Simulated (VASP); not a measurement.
# Hg (Pm-3m) in VASP: further runs

Hg is run at these levels: BLYP; tasks: single point, relaxation of cell and atoms.

All numbers are computed with VASP 6.6.1; they aren't measurements. Logs are shortened: lines on timing, memory, paths and dates and some standing lists are left out, and cuts for length are marked.

**1. The cell of the first run**

The structure is cubic, space group Pm-3m (No. 221). The conventional cell has a = 4.820 Å, b = 4.820 Å, c = 4.820 Å, α = 90.00°, β = 90.00°, γ = 90.00°.

**2. Single point, BLYP (112.00 Å³/atom)**

The input, INCAR:

```
  PREC = Accurate
  ENCUT = 500
  EDIFF = 1E-6
  ISMEAR = -1
  SIGMA = 0.1
  LREAL = F
  LASPH = T
  NELM = 120
  ALGO = Normal
  ISIF = 2
  LWAVE = F
  LCHARG = T
  GGA = B5
  ALDAX = 1.0
  AGGAX = 1.0
  AGGAC = 1.0
  ALDAC = 0.0
  LELF = T
  LVHAR = T
  NBANDS = 12
  GGA_COMPAT = F
```

The input, KPOINTS:

```
Automatic mesh
0
Gamma
  8 8 8
```

The input, POSCAR:

```
Hg
1.0
    4.8202902739      0.0000000000      0.0000000000
    0.0000000000      4.8202902739      0.0000000000
    0.0000000000      0.0000000000      4.8202902739
Hg
1
Direct
    0.0000000000      0.0000000000      0.0000000000
```

Potentials or basis: VASP PAW PBE potentials, release 64 (Hg).

Command:

```console
$ cat potpaw_PBE.64/Hg/POTCAR > POTCAR
$ mpirun -np 1 vasp_std > vasp.out
```

OUTCAR:

```text
PREC = Accurate
   ENCUT = 500
   EDIFF = 1E-6
   ISMEAR = -1
   LREAL = F
   LASPH = T
   NELM = 120
   ISIF = 2
   GGA = B5

 ion  position               nearest neighbor table
   1  0.000  0.000  0.000-

  LATTYP: Found a simple cubic cell.
 ALAT       =     4.8202902739

  Lattice vectors:

 A1 = (   4.8202902739,   0.0000000000,   0.0000000000)
 A2 = (   0.0000000000,   4.8202902739,   0.0000000000)
 A3 = (   0.0000000000,   0.0000000000,   4.8202902739)

Analysis of symmetry for initial positions (statically):
=====================================================================
 Subroutine PRICEL returns:
 Original cell was already a primitive cell.

 Routine SETGRP: Setting up the symmetry group for a
 simple cubic supercell.

 Subroutine GETGRP returns: Found 48 space group operations
 (whereof 48 operations were pure point group operations)
 out of a pool of 48 trial point group operations.

The static configuration has the point symmetry O_h .

Analysis of symmetry for dynamics (positions and initial velocities):
=====================================================================
 Subroutine PRICEL returns:
 Original cell was already a primitive cell.

 Routine SETGRP: Setting up the symmetry group for a
 simple cubic supercell.

 Subroutine GETGRP returns: Found 48 space group operations
 (whereof 48 operations were pure point group operations)
 out of a pool of 48 trial point group operations.

The dynamic configuration has the point symmetry O_h .

 Subroutine INISYM returns: Found 48 space group operations
 (whereof 48 operations are pure point group operations),
 and found     1 'primitive' translations

----------------------------------------------------------------------------------------

                                     Primitive cell

  volume of cell :     112.0004

  direct lattice vectors                    reciprocal lattice vectors
     4.820290274  0.000000000  0.000000000     0.207456386  0.000000000  0.000000000
     0.000000000  4.820290274  0.000000000     0.000000000  0.207456386  0.000000000
     0.000000000  0.000000000  4.820290274     0.000000000  0.000000000  0.207456386

  length of vectors
     4.820290274  4.820290274  4.820290274     0.207456386  0.207456386  0.207456386

  position of ions in fractional coordinates (direct lattice)
     0.000000000  0.000000000  0.000000000

  ion indices of the primitive-cell ions
   primitive index   ion index
                 1           1

----------------------------------------------------------------------------------------

 KPOINTS: Automatic mesh

Automatic generation of k-mesh.
 Grid dimensions read from file:
 generate k-points for:    8    8    8

 Generating k-lattice:

  Cartesian coordinates                     Fractional coordinates (reciprocal lattice)
     0.025932048  0.000000000  0.000000000     0.125000000  0.000000000  0.000000000
     0.000000000  0.025932048  0.000000000     0.000000000  0.125000000  0.000000000
     0.000000000  0.000000000  0.025932048     0.000000000  0.000000000  0.125000000

  Length of vectors
     0.025932048  0.025932048  0.025932048

  Shift w.r.t. Gamma in fractional coordinates (k-lattice)
     0.000000000  0.000000000  0.000000000

 Subroutine IBZKPT returns following result:
 ===========================================

 Found     35 irreducible k-points:

 Following reciprocal coordinates:
            Coordinates               Weight
  0.000000  0.000000  0.000000      1.000000
  0.125000  0.000000  0.000000      6.000000
  0.250000  0.000000  0.000000      6.000000
  0.375000  0.000000  0.000000      6.000000
  0.500000  0.000000  0.000000      3.000000
  0.125000  0.125000  0.000000     12.000000
[... 16 lines left out ...]
  0.375000  0.375000  0.125000     24.000000
  0.500000  0.375000  0.125000     24.000000
 [... further k-points ...]
   k-points           NKPTS =     35   k-points in BZ     NKDIM =     35   number of bands    NBANDS=     12
   number of dos      NEDOS =    301   number of ions     NIONS =      1
   total plane-waves  NPLWV =  46656
   dimension x,y,z NGX =    36 NGY =   36 NGZ =   36
   dimension x,y,z NGXF=    72 NGYF=   72 NGZF=   72
   ions per type =               1
   NGX,Y,Z   is equivalent  to a cutoff of  12.42, 12.42, 12.42 a.u.
   NGXF,Y,Z  is equivalent  to a cutoff of  24.83, 24.83, 24.83 a.u.
 SYSTEM =  unknown system
   PREC   = accura    normal or accurate (medium, high low for compatibility)
   ISTART =      0    job   : 0-new  1-cont  2-samecut
   ICHARG =      2    charge: 1-file 2-atom 10-const
   ISPIN  =      1    spin polarized calculation?
   LNONCOLLINEAR =      F non collinear calculations
   LSORBIT =      F    spin-orbit coupling
   LASPH  =      T    aspherical Exc in radial PAW
   ENCUT  =  500.0 eV  36.75 Ry    6.06 a.u.   8.79  8.79  8.79*2*pi/ulx,y,z
   NELM   =    120;   NELMIN=  2; NELMDL= -5     # of ELM steps
   EDIFF  = 0.1E-05   stopping-criterion for ELM
   LREAL  =      F    real-space projection
   EDIFFG = 0.1E-04   stopping-criterion for IOM
   NSW    =      0    number of steps for IOM
   IBRION =     -1    ionic relax: 0-MD 1-quasi-New 2-CG
   NFREE  =      0    steps in history (QN), initial steepest desc. (CG)
   ISIF   =      2    stress and relaxation
   ISYM   =      2    0-nonsym 1-usesym 2-fastsym
   POTIM  = 0.5000    time-step for ionic-motion
   TEBEG  =    0.0;   TEEND  =   0.0 temperature during run
   PSTRESS=    0.0 pullay stress
   NELECT =      12.0000    total number of electrons
   NUPDOWN=      -1.0000    fix difference up-down
   EMIN   =  10.00;   EMAX   =-10.00  energy-range for DOS
   EFERMI =   0.00;   METHOD = LEGACY
   ISMEAR =    -1;   SIGMA  =   0.10  broadening in eV -4-tet -1-fermi 0-gaus
   EFERMI_NEDOS =   21; number of points for ismear=-14 and -15
   IALGO  =     38    algorithm
   IMIX   =      4    mixing-type and parameters
     AMIX     =   0.40;   BMIX     =  1.00
     AMIX_MAG =   1.60;   BMIX_MAG =  1.00
  volume/ion in A,a.u.               =     112.00       755.82
  Fermi-wavevector in a.u.,A,eV,Ry     =   0.777551  1.469358  8.225880  0.604585
  Thomas-Fermi vector in A             =   1.880262
   LORBIT       =      0    0 simple, 1 ext, 2 COOP (PROOUT), +10 PAW based schemes
   GGA     = B5    functional components
   LHFCALC =     F    Hartree Fock is set to
   AEXX    =    0.0000 exact exchange contribution
   IVDW    =     0    specifies the selected vdW correction
   LEPSILON=     F    determine dielectric tensor
   LRPA    =     F    only Hartree local field effects (RPA)
 non-spin polarized calculation
  energy-cutoff  :      500.00
  volume of cell :      112.00
 maximum number of plane-waves:      2897
 NGX is ok and might be reduce to    36

 number of electron      12.0000003 magnetization

 Free energy of the ion-electron system (eV)
  ---------------------------------------------------
  ext. energy  EPLUGINS =         0.00000000
  ---------------------------------------------------
  free energy    TOTEN  =        -0.00852043 eV

  energy without entropy =       -0.00852043  energy(sigma->0) =       -0.00852043

 E-fermi :  -2.8128     XC(G=0):  -4.0919

 val. band max:       -4.7042657520   @ k =   0.5000   0.5000   0.5000
 cond. band min:      -0.9149474748   @ k =   0.5000   0.0000   0.0000
 fundamental gap:      3.7893182772
 Fermi energy:        -2.8128057932

 k-point     1 :       0.0000    0.0000    0.0000
  band No.  band energies     occupation
      1      -8.3032      2.00000
      2      -8.3032      2.00000
      3      -8.2354      2.00000
      4      -8.2354      2.00000
      5      -8.2354      2.00000
      6      -5.9051      2.00000
      7       2.0466      0.00000
      8       2.0466      0.00000
      9       2.0466      0.00000
     10       2.8280      0.00000
     11       5.0927      0.00000
     12       5.0927      0.00000

 k-point     2 :       0.1250    0.0000    0.0000
  band No.  band energies     occupation
      1      -8.3027      2.00000
      2      -8.2947      2.00000
      3      -8.2381      2.00000
      4      -8.2381      2.00000
      5      -8.2351      2.00000
      6      -5.8516      2.00000
      7       1.1982      0.00000
      8       2.1141      0.00000
      9       2.1141      0.00000
     10       3.3331      0.00000
     11       5.1781      0.00000
     12       5.7395      0.00000

 k-point     3 :       0.2500    0.0000    0.0000
  band No.  band energies     occupation
      1      -8.3016      2.00000
      2      -8.2746      2.00000
      3      -8.2446      2.00000
      4      -8.2446      2.00000
      5      -8.2346      2.00000
      6      -5.7096      2.00000
      7       0.1350      0.00000
      8       2.2920      0.00000
      9       2.2920      0.00000
     10       3.7905      0.00000
     11       5.4311      0.00000
     12       6.9179      0.00000

 k-point     4 :       0.3750    0.0000    0.0000
  band No.  band energies     occupation
      1      -8.3005      2.00000
      2      -8.2550      2.00000
      3      -8.2512      2.00000
      4      -8.2512      2.00000
      5      -8.2340      2.00000
      6      -5.5445      2.00000
      7      -0.6314      0.00000
      8       2.4975      0.00000
      9       2.4975      0.00000
     10       4.2305      0.00000
     11       5.8289      0.00000
     12       6.3311      0.00000

 k-point     5 :       0.5000    0.0000    0.0000
  band No.  band energies     occupation
      1      -8.3000      2.00000
      2      -8.2538      2.00000
      3      -8.2538      2.00000
      4      -8.2471      2.00000
      5      -8.2338      2.00000
      6      -5.4671      2.00000
      7      -0.9149      0.00000
      8       2.5937      0.00000
      9       2.5937      0.00000
     10       4.5079      0.00000
     11       5.8856      0.00000
     12       6.1499      0.00000
[... 228 lines left out ...]
      1      -8.2748      2.00000
      2      -8.2626      2.00000
      3      -8.2535      2.00000
      4      -8.2462      2.00000
      5      -8.2386      2.00000
      6      -5.3141      2.00000
      7      -0.2652      0.00000
      8       0.7853      0.00000
      9       2.0504      0.00000
     10       4.2956      0.00000
     11       5.7358      0.00000
     12       6.2985      0.00000

 k-point    22 :       0.5000    0.2500    0.1250
  band No.  band energies     occupation
      1      -8.2740      2.00000
      2      -8.2657      2.00000
      3      -8.2563      2.00000
      4      -8.2459      2.00000
      5      -8.2305      2.00000
      6      -5.2410      2.00000
      7      -0.5390      0.00000
      8       0.9047      0.00000
      9       2.1596      0.00000
     10       3.9937      0.00000
     11       5.6069      0.00000
     12       6.2743      0.00000

 k-point    23 :       0.3750    0.3750    0.1250
  band No.  band energies     occupation
      1      -8.2708      2.00000
      2      -8.2677      2.00000
      3      -8.2529      2.00000
      4      -8.2527      2.00000
      5      -8.2232      2.00000
      6      -5.1632      2.00000
      7      -0.0554      0.00000
      8       0.0816      0.00000
      9       2.2629      0.00000
     10       3.4966      0.00000
     11       5.9676      0.00000
     12       6.3937      0.00000

 k-point    24 :       0.5000    0.3750    0.1250
  band No.  band energies     occupation
      1      -8.2742      2.00000
      2      -8.2659      2.00000
      3      -8.2555      2.00000
      4      -8.2525      2.00000
      5      -8.2158      2.00000
      6      -5.0932      2.00000
      7      -0.2688      0.00000
      8       0.1487      0.00000
      9       2.3661      0.00000
     10       3.1769      0.00000
     11       5.9603      0.00000
     12       6.3583      0.00000

 [... further k-points ...]
[... 5 lines left out ...]
  --------------------------------------------------------------------------------------
  -------------------------------------------------------------------------------------
  Total        0.0134025      0.0134025      0.0134025     -0.0000000     -0.0000000      0.0000000
  in kB        0.1917246      0.1917246      0.1917246     -0.0000000     -0.0000000      0.0000000
  external PRESSURE =       0.1917246 kB  Pullay stress =       0.0000000 kB

 VOLUME and BASIS-vectors are now :
 -----------------------------------------------------------------------------
  energy-cutoff  :      500.00
  volume of cell :      112.00
      direct lattice vectors                 reciprocal lattice vectors
     4.820290274  0.000000000  0.000000000     0.207456386  0.000000000  0.000000000
     0.000000000  4.820290274  0.000000000     0.000000000  0.207456386  0.000000000
     0.000000000  0.000000000  4.820290274     0.000000000  0.000000000  0.207456386

 POSITION                                       TOTAL-FORCE (eV/Angst)
 -----------------------------------------------------------------------------------
      0.00000      0.00000      0.00000         0.000000      0.000000      0.000000
 -----------------------------------------------------------------------------------
    total drift:                                0.000000     -0.000000     -0.000000

  FREE ENERGIE OF THE ION-ELECTRON SYSTEM (eV)
  ---------------------------------------------------
  free  energy   TOTEN  =        -0.0085204346 eV

  energy  without entropy=       -0.0085204332  energy(sigma->0) =       -0.00852043
```

Run time: 34 s. Hardware: 1 thread of Intel Xeon (Emerald Rapids), shared host; peak memory 0.22 GiB.

What came out:

- Free energy: -0.0085 eV
- Pressure: 0.0 GPa
- Band gap on the k mesh: 3.79 eV (least direct gap 4.55 eV)

Caveat: the nearest neighbours stand farther apart than a usual bond; the PAW data sets were made with another functional, which shifts forces and pressure a little; spin-orbit coupling is left out, which moves the levels of the heavy elements. A k mesh can miss the band edges.

(Part 1 of 2 ends here.)
